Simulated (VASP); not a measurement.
# MgF2 (fluorite type) (Fm-3m) in VASP: notebook

MgF2 (fluorite type) is run at these levels: PBE; tasks: single point.

All numbers are computed with VASP 6.6.1; they aren't measurements. Logs are shortened: lines on timing, memory, paths and dates and some standing lists are left out, and cuts for length are marked.

## 1. The cell of the first run

The structure is cubic, space group Fm-3m (No. 225). Conventional cell: a = 4.640 Å, b = 4.640 Å, c = 4.640 Å, α = 90.00°, β = 90.00°, γ = 90.00°. Within 2.7 Å of Mg (site symmetry m-3m) lie 8 F at 2.01 Å. F (site symmetry -43m) has 4 Mg at 2.01 Å and 6 F at 2.32 Å within 2.7 Å.

## 2. Single point, PBE (8.33 Å³/atom)

POSCAR

```
MgF2
1.0
    0.0000000000      2.3202477490      2.3202477490
    2.3202477490      0.0000000000      2.3202477490
    2.3202477490      2.3202477490      0.0000000000
Mg F
1 2
Direct
    0.0000000000      0.0000000000      0.0000000000
    0.2500000000      0.2500000000      0.2500000000
    0.7500000000      0.7500000000      0.7500000000
```

INCAR.step1

```
SYSTEM = MgF2
PREC = Accurate
ENCUT = 520
EDIFF = 1E-6
ISMEAR = -1
SIGMA = 0.08
LREAL = .False.
LASPH = .True.
NELM = 120
ALGO = Normal
ISIF = 2
LWAVE = .False.
LCHARG = .True.
GGA = PE
NBANDS = 15
GGA_COMPAT = .False.
NEDOS = 2001
LORBIT = 11
```

KPOINTS.step1

```
Automatic mesh
0
Gamma
  11 11 11
  0 0 0
```

INCAR.step2

```
SYSTEM = MgF2
PREC = Accurate
ENCUT = 520
EDIFF = 1E-6
ISMEAR = -5
SIGMA = 0.08
LREAL = .False.
LASPH = .True.
NELM = 120
ALGO = Normal
ISIF = 2
LWAVE = .False.
LCHARG = .False.
GGA = PE
LORBIT = 11
NEDOS = 1001
ICHARG = 11
GGA_COMPAT = .False.
```

KPOINTS.step2

```
Automatic mesh
0
Gamma
  17 17 17
  0 0 0
```

Potentials or basis: VASP PAW PBE potentials, release 64 (Mg, F).

Launch:

```sh
cat potpaw_PBE.64/Mg/POTCAR potpaw_PBE.64/F/POTCAR > POTCAR
cp INCAR.step1 INCAR
cp KPOINTS.step1 KPOINTS
mpirun -np 1 vasp_std > vasp.out
cp INCAR.step2 INCAR
cp KPOINTS.step2 KPOINTS
mpirun -np 1 vasp_std > vasp.out
```

OUTCAR:

```text
SYSTEM = MgF2
   PREC = Accurate
   ENCUT = 520
   EDIFF = 1E-6
   ISMEAR = -5
   LREAL = .False.
   LASPH = .True.
   NELM = 120
   ISIF = 2
   GGA = PE
   LORBIT = 11
   ICHARG = 11

 ion  position               nearest neighbor table
   1  0.000  0.000  0.000-   3 2.01   3 2.01   3 2.01   2 2.01   3 2.01   2 2.01   2 2.01   2 2.01

   2  0.250  0.250  0.250-   1 2.01   1 2.01   1 2.01   1 2.01
   3  0.750  0.750  0.750-   1 2.01   1 2.01   1 2.01   1 2.01

  LATTYP: Found a face centered cubic cell.
 ALAT       =     4.6404954980

  Lattice vectors:

 A1 = (   0.0000000000,   2.3202477490,   2.3202477490)
 A2 = (   2.3202477490,   0.0000000000,   2.3202477490)
 A3 = (   2.3202477490,   2.3202477490,   0.0000000000)

Analysis of symmetry for initial positions (statically):
=====================================================================
 Subroutine PRICEL returns:
 Original cell was already a primitive cell.

 Routine SETGRP: Setting up the symmetry group for a
 face centered cubic supercell.

 Subroutine GETGRP returns: Found 48 space group operations
 (whereof 48 operations were pure point group operations)
 out of a pool of 48 trial point group operations.

The static configuration has the point symmetry O_h .

Analysis of symmetry for dynamics (positions and initial velocities):
=====================================================================
 Subroutine PRICEL returns:
 Original cell was already a primitive cell.

 Routine SETGRP: Setting up the symmetry group for a
 face centered cubic supercell.

 Subroutine GETGRP returns: Found 48 space group operations
 (whereof 48 operations were pure point group operations)
 out of a pool of 48 trial point group operations.

The dynamic configuration has the point symmetry O_h .

 Subroutine INISYM returns: Found 48 space group operations
 (whereof 48 operations are pure point group operations),
 and found     1 'primitive' translations

----------------------------------------------------------------------------------------

                                     Primitive cell

  volume of cell :      24.9823

  direct lattice vectors                    reciprocal lattice vectors
     0.000000000  2.320247749  2.320247749    -0.215494229  0.215494229  0.215494229
     2.320247749  0.000000000  2.320247749     0.215494229 -0.215494229  0.215494229
     2.320247749  2.320247749  0.000000000     0.215494229  0.215494229 -0.215494229

  length of vectors
     3.281325835  3.281325835  3.281325835     0.373246954  0.373246954  0.373246954

  position of ions in fractional coordinates (direct lattice)
     0.000000000  0.000000000  0.000000000
     0.250000000  0.250000000  0.250000000
     0.750000000  0.750000000  0.750000000

  ion indices of the primitive-cell ions
   primitive index   ion index
                 1           1
                 2           2
                 3           3

----------------------------------------------------------------------------------------

 KPOINTS: Automatic mesh

Automatic generation of k-mesh.
 Grid dimensions read from file:
 generate k-points for:   17   17   17

 Generating k-lattice:

  Cartesian coordinates                     Fractional coordinates (reciprocal lattice)
    -0.012676131  0.012676131  0.012676131     0.058823529  0.000000000  0.000000000
     0.012676131 -0.012676131  0.012676131     0.000000000  0.058823529  0.000000000
     0.012676131  0.012676131 -0.012676131     0.000000000  0.000000000  0.058823529

  Length of vectors
     0.021955703  0.021955703  0.021955703

  Shift w.r.t. Gamma in fractional coordinates (k-lattice)
     0.000000000  0.000000000  0.000000000

 TETIRR: Found    693 inequivalent tetrahedra from    29478

 Subroutine IBZKPT returns following result:
 ===========================================

 Found    165 irreducible k-points:

 Following reciprocal coordinates:
            Coordinates               Weight
  0.000000  0.000000  0.000000      1.000000
  0.058824  0.000000  0.000000      8.000000
  0.117647  0.000000  0.000000      8.000000
  0.176471  0.000000  0.000000      8.000000
  0.235294  0.000000  0.000000      8.000000
  0.294118  0.000000  0.000000      8.000000
[... 16 lines left out ...]
 -0.176471  0.058824  0.000000     24.000000
 -0.117647  0.058824  0.000000     24.000000
 [... further k-points ...]
   k-points           NKPTS =    165   k-points in BZ     NKDIM =    165   number of bands    NBANDS=     12
   number of dos      NEDOS =   1001   number of ions     NIONS =      3
   total plane-waves  NPLWV =  13824
   dimension x,y,z NGX =    24 NGY =   24 NGZ =   24
   dimension x,y,z NGXF=    48 NGYF=   48 NGZF=   48
   ions per type =               1   2
   NGX,Y,Z   is equivalent  to a cutoff of  12.16, 12.16, 12.16 a.u.
   NGXF,Y,Z  is equivalent  to a cutoff of  24.32, 24.32, 24.32 a.u.
 SYSTEM =  MgF2
   PREC   = accura    normal or accurate (medium, high low for compatibility)
   ISTART =      0    job   : 0-new  1-cont  2-samecut
   ICHARG =     11    charge: 1-file 2-atom 10-const
   ISPIN  =      1    spin polarized calculation?
   LNONCOLLINEAR =      F non collinear calculations
   LSORBIT =      F    spin-orbit coupling
   LASPH  =      T    aspherical Exc in radial PAW
   ENCUT  =  520.0 eV  38.22 Ry    6.18 a.u.   6.10  6.10  6.10*2*pi/ulx,y,z
   NELM   =    120;   NELMIN=  2; NELMDL=  0     # of ELM steps
   EDIFF  = 0.1E-05   stopping-criterion for ELM
   LREAL  =      F    real-space projection
   EDIFFG = 0.1E-04   stopping-criterion for IOM
   NSW    =      0    number of steps for IOM
   IBRION =     -1    ionic relax: 0-MD 1-quasi-New 2-CG
   NFREE  =      0    steps in history (QN), initial steepest desc. (CG)
   ISIF   =      2    stress and relaxation
   ISYM   =      2    0-nonsym 1-usesym 2-fastsym
   POTIM  = 0.5000    time-step for ionic-motion
   TEBEG  =    0.0;   TEEND  =   0.0 temperature during run
   PSTRESS=    0.0 pullay stress
   NELECT =      16.0000    total number of electrons
   NUPDOWN=      -1.0000    fix difference up-down
   EMIN   =  10.00;   EMAX   =-10.00  energy-range for DOS
   EFERMI =   0.00;   METHOD = LEGACY
   ISMEAR =    -5;   SIGMA  =   0.08  broadening in eV -4-tet -1-fermi 0-gaus
   EFERMI_NEDOS =   21; number of points for ismear=-14 and -15
   IALGO  =     38    algorithm
   IMIX   =      4    mixing-type and parameters
     AMIX     =   0.40;   BMIX     =  1.00
     AMIX_MAG =   1.60;   BMIX_MAG =  1.00
  volume/ion in A,a.u.               =       8.33        56.20
  Fermi-wavevector in a.u.,A,eV,Ry     =   1.411141  2.666670 27.093546  1.991319
  Thomas-Fermi vector in A             =   2.533023
   LORBIT       =     11    0 simple, 1 ext, 2 COOP (PROOUT), +10 PAW based schemes
   GGA     = PE    functional components
   LHFCALC =     F    Hartree Fock is set to
   AEXX    =    0.0000 exact exchange contribution
   IVDW    =     0    specifies the selected vdW correction
   LEPSILON=     F    determine dielectric tensor
   LRPA    =     F    only Hartree local field effects (RPA)
 non-spin polarized calculation
 Fermi weights with tetrahedron method with Bloechl corrections
  energy-cutoff  :      520.00
  volume of cell :       24.98
 maximum number of plane-waves:       688

 number of electron      15.9999970 magnetization

 Free energy of the ion-electron system (eV)
  ---------------------------------------------------
  ext. energy  EPLUGINS =         0.00000000
  ---------------------------------------------------
  free energy    TOTEN  =       -14.70660802 eV

  energy without entropy =      -14.70660802  energy(sigma->0) =      -14.70660802

 E-fermi :   1.7767     XC(G=0): -11.1660

 val. band max:        1.7645831202   @ k =  -0.4706   0.4706   0.0000
 cond. band min:       9.5595419041   @ k =   0.0000   0.0000   0.0000
 fundamental gap:      7.7949587839
 Fermi energy:         1.7766804989

 k-point     1 :       0.0000    0.0000    0.0000
  band No.  band energies     occupation
      1     -20.8105      2.00000
      2     -17.9291      2.00000
      3      -1.7425      2.00000
      4      -1.7425      2.00000
      5      -1.7425      2.00000
      6       0.9173      2.00000
      7       0.9173      2.00000
      8       0.9173      2.00000
      9       9.5595      0.00000
     10      17.8873      0.00000
     11      17.8873      0.00000
     12      17.8873      0.00000

 k-point     2 :       0.0588    0.0000    0.0000
  band No.  band energies     occupation
      1     -20.7846      2.00000
      2     -17.9546      2.00000
      3      -1.7372      2.00000
      4      -1.7281      2.00000
      5      -1.7281      2.00000
      6       0.8351      2.00000
      7       0.8826      2.00000
      8       0.8826      2.00000
      9       9.6956      0.00000
     10      17.7780      0.00000
     11      17.9555      0.00000
     12      17.9555      0.00000

 k-point     3 :       0.1176    0.0000    0.0000
  band No.  band energies     occupation
      1     -20.7073      2.00000
      2     -18.0273      2.00000
      3      -1.7221      2.00000
      4      -1.6848      2.00000
      5      -1.6848      2.00000
      6       0.6090      2.00000
      7       0.7815      2.00000
      8       0.7815      2.00000
      9      10.0815      0.00000
     10      17.5009      0.00000
     11      18.1577      0.00000
     12      18.1577      0.00000
[... 286 lines left out ...]
 k-point    23 :      -0.1765    0.0588    0.0000
  band No.  band energies     occupation
      1     -20.5102      2.00000
      2     -18.2096      2.00000
      3      -1.8886      2.00000
      4      -1.5102      2.00000
      5      -1.4263      2.00000
      6      -0.0037      2.00000
      7       0.3729      2.00000
      8       0.8321      2.00000
      9      10.9670      0.00000
     10      16.9480      0.00000
     11      18.5858      0.00000
     12      18.8070      0.00000

 k-point    24 :      -0.1176    0.0588    0.0000
  band No.  band energies     occupation
      1     -20.6488      2.00000
      2     -18.0811      2.00000
      3      -1.8577      2.00000
      4      -1.6024      2.00000
      5      -1.5530      2.00000
      6       0.3519      2.00000
      7       0.5939      2.00000
      8       0.9252      2.00000
      9      10.3553      0.00000
     10      17.2743      0.00000
     11      18.2428      0.00000
     12      18.4305      0.00000

 [... further k-points ...]
[... 5 lines left out ...]
  --------------------------------------------------------------------------------------
  -------------------------------------------------------------------------------------
  Total        5.6795345      5.6795345      5.6795345      0.0000000      0.0000000      0.0000000
  in kB      364.2421929    364.2421929    364.2421929      0.0000000      0.0000000      0.0000000
  external PRESSURE =     364.2421929 kB  Pullay stress =       0.0000000 kB

 VOLUME and BASIS-vectors are now :
 -----------------------------------------------------------------------------
  energy-cutoff  :      520.00
  volume of cell :       24.98
      direct lattice vectors                 reciprocal lattice vectors
     0.000000000  2.320247749  2.320247749    -0.215494229  0.215494229  0.215494229
     2.320247749  0.000000000  2.320247749     0.215494229 -0.215494229  0.215494229
     2.320247749  2.320247749  0.000000000     0.215494229  0.215494229 -0.215494229

 POSITION                                       TOTAL-FORCE (eV/Angst)
 -----------------------------------------------------------------------------------
      0.00000      0.00000      0.00000         0.000000      0.000000      0.000000
      1.16012      1.16012      1.16012         0.000000      0.000000      0.000000
      3.48037      3.48037      3.48037        -0.000000     -0.000000     -0.000000
 -----------------------------------------------------------------------------------
    total drift:                                0.000000      0.000000      0.000000

  FREE ENERGIE OF THE ION-ELECTRON SYSTEM (eV)
  ---------------------------------------------------
  free  energy   TOTEN  =       -14.7066080154 eV

  energy  without entropy=      -14.7066080154  energy(sigma->0) =      -14.70660802

 total charge

# of ion       s       p       d       tot
------------------------------------------
    1        0.130   0.175   0.092   0.397
    2        1.741   4.486   0.000   6.228
    3        1.741   4.486   0.000   6.228
--------------------------------------------------
tot          3.612   9.148   0.092  12.852
```

Run time: 43 s. Hardware: 1 thread of Intel Xeon 8259CL, shared host; peak memory 0.17 GiB.

Results:

```yaml
Valence_electrons_inside_the_program's_atomic_spheres: Mg 0.40; F 6.23
```

## 3. Single point, PBE

This run uses another cell than the first one, of 10.41 Å³/atom.

POSCAR

```
MgF2
1.0
    0.0000000000      2.4994111199      2.4994111199
    2.4994111199      0.0000000000      2.4994111199
    2.4994111199      2.4994111199      0.0000000000
Mg F
1 2
Direct
    0.0000000000      0.0000000000      0.0000000000
    0.2500000000      0.2500000000      0.2500000000
    0.7500000000      0.7500000000      0.7500000000
```

INCAR.step1

```
SYSTEM = MgF2
  PREC = Accurate
  ENCUT = 520
  EDIFF = 1E-6
  ISMEAR = -1
  SIGMA = 0.08
  LREAL = .FALSE.
  LASPH = .TRUE.
  NELM = 120
  ALGO = Normal
  ISIF = 2
  LWAVE = .FALSE.
  LCHARG = .TRUE.
  GGA = PE
  NBANDS = 15
  GGA_COMPAT = .FALSE.
  NEDOS = 2001
  LORBIT = 11
```

KPOINTS.step1

```
regular mesh
0
G
  11 11 11
  0 0 0
```

INCAR.step2

```
SYSTEM = MgF2
  PREC = Accurate
  ENCUT = 520
  EDIFF = 1E-6
  ISMEAR = -5
  SIGMA = 0.08
  LREAL = .FALSE.
  LASPH = .TRUE.
  NELM = 120
  ALGO = Normal
  ISIF = 2
  LWAVE = .FALSE.
  LCHARG = .FALSE.
  GGA = PE
  LORBIT = 10
  NBANDS = 15
  NEDOS = 1001
  ICHARG = 11
  GGA_COMPAT = .FALSE.
```

KPOINTS.step2

```
regular mesh
0
G
  17 17 17
  0 0 0
```

Potentials or basis: VASP PAW PBE potentials, release 64 (Mg, F).

Launch:

```sh
cat potpaw_PBE.64/Mg/POTCAR potpaw_PBE.64/F/POTCAR > POTCAR
cp INCAR.step1 INCAR
cp KPOINTS.step1 KPOINTS
mpirun -np 1 vasp_std > vasp.out
cp INCAR.step2 INCAR
cp KPOINTS.step2 KPOINTS
mpirun -np 1 vasp_std > vasp.out
```

It took 1.7 min on 1 thread of Intel Xeon 8259CL, shared host; peak memory 0.21 GiB.

Results (log left out):

```
Valence electrons inside the program's atomic spheres : Mg 0.26; F 6.15
```

Levels at points of the mesh, in eV from the valence-band top:
```csv
k point,band 4,band 5,band 6,band 7,band 8,band 9,band 10,band 11,band 12,band 13
"(0.00, 0.00, 0.00)",-2.56,-2.56,-0.63,-0.63,-0.63,6.15,14.72,14.72,14.72,18.32
```

## 4. Single point, PBE (10.41 Å³/atom)

This run uses another cell than the first one, of 10.41 Å³/atom.

POSCAR is that of step 3.

INCAR.step1

```
PREC = Accurate
ENCUT = 520
EDIFF = 1E-6
ISMEAR = -1
SIGMA = 0.08
LREAL = F
LASPH = T
NELM = 120
ALGO = Normal
ISIF = 2
LWAVE = F
LCHARG = T
GGA = PE
NBANDS = 15
GGA_COMPAT = F
NEDOS = 2001
LORBIT = 11
```

KPOINTS.step1

```
regular mesh
0
Gamma
  11 11 11
```

INCAR.step2

```
PREC = Accurate
ENCUT = 520
EDIFF = 1E-6
ISMEAR = -5
SIGMA = 0.08
LREAL = F
LASPH = T
NELM = 120
ALGO = Normal
ISIF = 2
LWAVE = F
LCHARG = F
GGA = PE
LORBIT = 10
NBANDS = 15
NEDOS = 1001
ICHARG = 11
GGA_COMPAT = F
```

KPOINTS.step2

```
regular mesh
0
Gamma
  17 17 17
```

Launch:

```sh
cat potpaw_PBE.64/Mg/POTCAR potpaw_PBE.64/F/POTCAR > POTCAR
cp INCAR.step1 INCAR
cp KPOINTS.step1 KPOINTS
mpirun -np 1 vasp_std > vasp.out
cp INCAR.step2 INCAR
cp KPOINTS.step2 KPOINTS
mpirun -np 1 vasp_std > vasp.out
```

Wall time 99 s (1 thread of Intel Xeon 8259CL, shared host); peak memory 0.2 GiB.

The run converged. Its results:

```
Valence electrons inside the program's atomic spheres : Mg 0.26; F 6.15
```

Levels at points of the mesh, in eV from the valence-band top:
| k point | band 5 | band 6 | band 7 | band 8 | band 9 | band 10 | band 11 | band 12 |
| --- | --- | --- | --- | --- | --- | --- | --- | --- |
| (0.00, 0.00, 0.00) | -2.56 | -0.63 | -0.63 | -0.63 | 6.15 | 14.72 | 14.72 | 14.72 |
